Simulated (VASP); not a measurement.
# CoSi2 (Fm-3m) in VASP: single point with PBE

Aim: the single point of CoSi2 with PBE.

Everything below comes from runs of VASP 6.6.1. Logs are shortened: lines on timing, memory, paths and dates and some standing lists are left out, and cuts for length are marked.

### 1 The cell of the first run

The structure is cubic, space group Fm-3m (No. 225). Conventional cell: a = 5.360 Å, b = 5.360 Å, c = 5.360 Å, α = 90.00°, β = 90.00°, γ = 90.00°. Co (site symmetry m-3m) has 8 Si at 2.32 Å within 3.1 Å. Within 3.1 Å of Si (site symmetry -43m) lie 4 Co at 2.32 Å and 6 Si at 2.68 Å.

### 2 Single point, PBE

INCAR

```
SYSTEM = CoSi2
ALGO = Normal
EDIFF = 1E-6
ENCUT = 600
GGA = PE
GGA_COMPAT = .False.
ISIF = 2
ISMEAR = 1
LASPH = .True.
LCHARG = .False.
LREAL = .False.
LWAVE = .False.
NBANDS = 16
NELM = 120
PREC = Accurate
SIGMA = 0.1
```

KPOINTS

```
k-points
0
Gamma
  13 13 13
  0 0 0
```

POSCAR

```
CoSi2
1.0
    0.0000000000      2.6801443705      2.6801443705
    2.6801443705      0.0000000000      2.6801443705
    2.6801443705      2.6801443705      0.0000000000
Co Si
1 2
Direct
    0.0000000000      0.0000000000      0.0000000000
    0.7500000000      0.7500000000      0.7500000000
    0.2500000000      0.2500000000      0.2500000000
```

Potentials or basis: VASP PAW PBE potentials, release 64 (Co, Si).

Run with:

```console
cat potpaw_PBE.64/Co/POTCAR potpaw_PBE.64/Si/POTCAR > POTCAR
mpirun -np 1 vasp_std > vasp.out
```

OUTCAR:

```text
SYSTEM = CoSi2
   EDIFF = 1E-6
   ENCUT = 600
   GGA = PE
   ISIF = 2
   ISMEAR = 1
   LASPH = .True.
   LREAL = .False.
   NELM = 120
   PREC = Accurate

 ion  position               nearest neighbor table
   1  0.000  0.000  0.000-   2 2.32   3 2.32   2 2.32   2 2.32   2 2.32   3 2.32   3 2.32   3 2.32

   2  0.750  0.750  0.750-   1 2.32   1 2.32   1 2.32   1 2.32   3 2.68   3 2.68   3 2.68   3 2.68
                             3 2.68   3 2.68
   3  0.250  0.250  0.250-   1 2.32   1 2.32   1 2.32   1 2.32   2 2.68   2 2.68   2 2.68   2 2.68
                             2 2.68   2 2.68

  LATTYP: Found a face centered cubic cell.
 ALAT       =     5.3602887410

  Lattice vectors:

 A1 = (   0.0000000000,   2.6801443705,   2.6801443705)
 A2 = (   2.6801443705,   0.0000000000,   2.6801443705)
 A3 = (   2.6801443705,   2.6801443705,   0.0000000000)

Analysis of symmetry for initial positions (statically):
=====================================================================
 Subroutine PRICEL returns:
 Original cell was already a primitive cell.

 Routine SETGRP: Setting up the symmetry group for a
 face centered cubic supercell.

 Subroutine GETGRP returns: Found 48 space group operations
 (whereof 48 operations were pure point group operations)
 out of a pool of 48 trial point group operations.

The static configuration has the point symmetry O_h .

Analysis of symmetry for dynamics (positions and initial velocities):
=====================================================================
 Subroutine PRICEL returns:
 Original cell was already a primitive cell.

 Routine SETGRP: Setting up the symmetry group for a
 face centered cubic supercell.

 Subroutine GETGRP returns: Found 48 space group operations
 (whereof 48 operations were pure point group operations)
 out of a pool of 48 trial point group operations.

The dynamic configuration has the point symmetry O_h .

 Subroutine INISYM returns: Found 48 space group operations
 (whereof 48 operations are pure point group operations),
 and found     1 'primitive' translations

----------------------------------------------------------------------------------------

[... 90 lines left out ...]
   LSORBIT =      F    spin-orbit coupling
   LASPH  =      T    aspherical Exc in radial PAW
   ENCUT  =  600.0 eV  44.10 Ry    6.64 a.u.   7.57  7.57  7.57*2*pi/ulx,y,z
   NELM   =    120;   NELMIN=  2; NELMDL= -5     # of ELM steps
   EDIFF  = 0.1E-05   stopping-criterion for ELM
   LREAL  =      F    real-space projection
   EDIFFG = 0.1E-04   stopping-criterion for IOM
   NSW    =      0    number of steps for IOM
   IBRION =     -1    ionic relax: 0-MD 1-quasi-New 2-CG
   NFREE  =      0    steps in history (QN), initial steepest desc. (CG)
   ISIF   =      2    stress and relaxation
   ISYM   =      2    0-nonsym 1-usesym 2-fastsym
   POTIM  = 0.5000    time-step for ionic-motion
   TEBEG  =    0.0;   TEEND  =   0.0 temperature during run
   PSTRESS=    0.0 pullay stress
   NELECT =      17.0000    total number of electrons
   NUPDOWN=      -1.0000    fix difference up-down
   EMIN   =  10.00;   EMAX   =-10.00  energy-range for DOS
   EFERMI =   0.00;   METHOD = LEGACY
   ISMEAR =     1;   SIGMA  =   0.10  broadening in eV -4-tet -1-fermi 0-gaus
   EFERMI_NEDOS =   21; number of points for ismear=-14 and -15
   IALGO  =     38    algorithm
   IMIX   =      4    mixing-type and parameters
     AMIX     =   0.40;   BMIX     =  1.00
     AMIX_MAG =   1.60;   BMIX_MAG =  1.00
  volume/ion in A,a.u.               =      12.83        86.61
  Fermi-wavevector in a.u.,A,eV,Ry     =   1.246588  2.355710 21.143205  1.553982
  Thomas-Fermi vector in A             =   2.380759
   LORBIT       =      0    0 simple, 1 ext, 2 COOP (PROOUT), +10 PAW based schemes
   GGA     = PE    functional components
   LHFCALC =     F    Hartree Fock is set to
   AEXX    =    0.0000 exact exchange contribution
   IVDW    =     0    specifies the selected vdW correction
   LEPSILON=     F    determine dielectric tensor
   LRPA    =     F    only Hartree local field effects (RPA)
 non-spin polarized calculation
 Methfessel and Paxton  Order N= 1 SIGMA  =   0.10
  energy-cutoff  :      600.00
  volume of cell :       38.50
 maximum number of plane-waves:      1307
   NGX = 15   NGY = 15   NGZ = 15

 number of electron      17.0000005 magnetization

 Free energy of the ion-electron system (eV)
  ---------------------------------------------------
  ext. energy  EPLUGINS =         0.00000000
  ---------------------------------------------------
  free energy    TOTEN  =       -19.29092249 eV

  energy without entropy =      -19.29061734  energy(sigma->0) =      -19.29082078

 E-fermi :  10.0385     XC(G=0): -11.7353

 val. band max:       10.0382795232   @ k =  -0.1538   0.0769   0.0000
 cond. band min:      10.0568662597   @ k =  -0.3077   0.2308   0.0000
 fundamental gap:      0.0185867365
 Fermi energy:        10.0384731036

 k-point     1 :       0.0000    0.0000    0.0000
  band No.  band energies     occupation
      1      -3.0460      2.00000
      2       5.9960      2.00000
      3       5.9960      2.00000
      4       5.9960      2.00000
      5       8.1655      2.00000
      6       8.1655      2.00000
[... 433 lines left out ...]
      3       6.0536      2.00000
      4       6.4061      2.00000
      5       7.0636      2.00000
      6       8.1656      2.00000
[... 8 lines left out ...]
     15      20.8994      0.00000
     16      21.4749      0.00000

 [... further k-points ...]

------------------------ aborting loop because EDIFF is reached ----------------------------------------

  FORCE on cell =-STRESS in cart. coord.  units (eV):
  Direction    XX          YY          ZZ          XY          YZ          ZX
  --------------------------------------------------------------------------------------
  -------------------------------------------------------------------------------------
  Total       -0.0725906     -0.0725906     -0.0725906      0.0000000      0.0000000     -0.0000000
  in kB       -3.0205525     -3.0205525     -3.0205525      0.0000000      0.0000000     -0.0000000
  external PRESSURE =      -3.0205525 kB  Pullay stress =       0.0000000 kB

 VOLUME and BASIS-vectors are now :
 -----------------------------------------------------------------------------
  energy-cutoff  :      600.00
  volume of cell :       38.50
      direct lattice vectors                 reciprocal lattice vectors
     0.000000000  2.680144370  2.680144370    -0.186557114  0.186557114  0.186557114
     2.680144370  0.000000000  2.680144370     0.186557114 -0.186557114  0.186557114
     2.680144370  2.680144370  0.000000000     0.186557114  0.186557114 -0.186557114

 POSITION                                       TOTAL-FORCE (eV/Angst)
 -----------------------------------------------------------------------------------
      0.00000      0.00000      0.00000         0.000000      0.000000      0.000000
      4.02022      4.02022      4.02022         0.000000      0.000000      0.000000
      1.34007      1.34007      1.34007        -0.000000     -0.000000     -0.000000
 -----------------------------------------------------------------------------------
    total drift:                                0.000000     -0.000000     -0.000000

  FREE ENERGIE OF THE ION-ELECTRON SYSTEM (eV)
  ---------------------------------------------------
  free  energy   TOTEN  =       -19.2909224915 eV

  energy  without entropy=      -19.2906173428  energy(sigma->0) =      -19.29082078
```

OSZICAR:

```text
N       E                     dE             d eps       ncg     rms          rms(c)
DAV:   1     0.647990717127E+02    0.64799E+02   -0.74671E+03  2696   0.114E+03
DAV:   2    -0.172128132408E+02   -0.82012E+02   -0.73339E+02  2984   0.214E+02
DAV:   3    -0.206499423037E+02   -0.34371E+01   -0.33680E+01  3536   0.482E+01
DAV:   4    -0.207119450610E+02   -0.62003E-01   -0.61952E-01  3168   0.597E+00
DAV:   5    -0.207138428572E+02   -0.18978E-02   -0.18977E-02  3664   0.109E+00    0.143E+01
DAV:   6    -0.244606214613E+02   -0.37468E+01   -0.24910E+01  2856   0.104E+02    0.180E+01
DAV:   7    -0.193166509211E+02    0.51440E+01   -0.11193E+01  3392   0.814E+01    0.317E+00
DAV:   8    -0.193243954209E+02   -0.77445E-02   -0.77417E-01  3272   0.591E+00    0.196E+00
DAV:   9    -0.192911578311E+02    0.33238E-01   -0.95227E-02  3120   0.579E+00    0.509E-01
DAV:  10    -0.192913447765E+02   -0.18695E-03   -0.89239E-03  3704   0.166E+00    0.203E-01
DAV:  11    -0.192908880642E+02    0.45671E-03   -0.14280E-03  3456   0.736E-01    0.351E-02
DAV:  12    -0.192909253566E+02   -0.37292E-04   -0.13268E-04  3344   0.887E-02    0.205E-02
DAV:  13    -0.192909221840E+02    0.31726E-05   -0.10424E-05  3488   0.509E-02    0.937E-03
DAV:  14    -0.192909224915E+02   -0.30751E-06   -0.10493E-06  1872   0.131E-02
   1 F= -.19290922E+02 E0= -.19290821E+02  d E =-.305149E-03
```

Wall time 55 s (1 thread of Intel Xeon 8481C, shared host); peak memory 0.21 GiB.

What came out:

```
Free energy            : -19.2909 eV
Pressure               : -0.3 GPa
Band gap on the k mesh : zero (an odd number of electrons rules out a gap without spin polarisation)
```

Caveat: an odd number of electrons without spin polarisation forces a metal; a magnetic or distorted state may lie lower. Spin polarisation is off, so any magnetic state and its effect on volume and gap are missing.
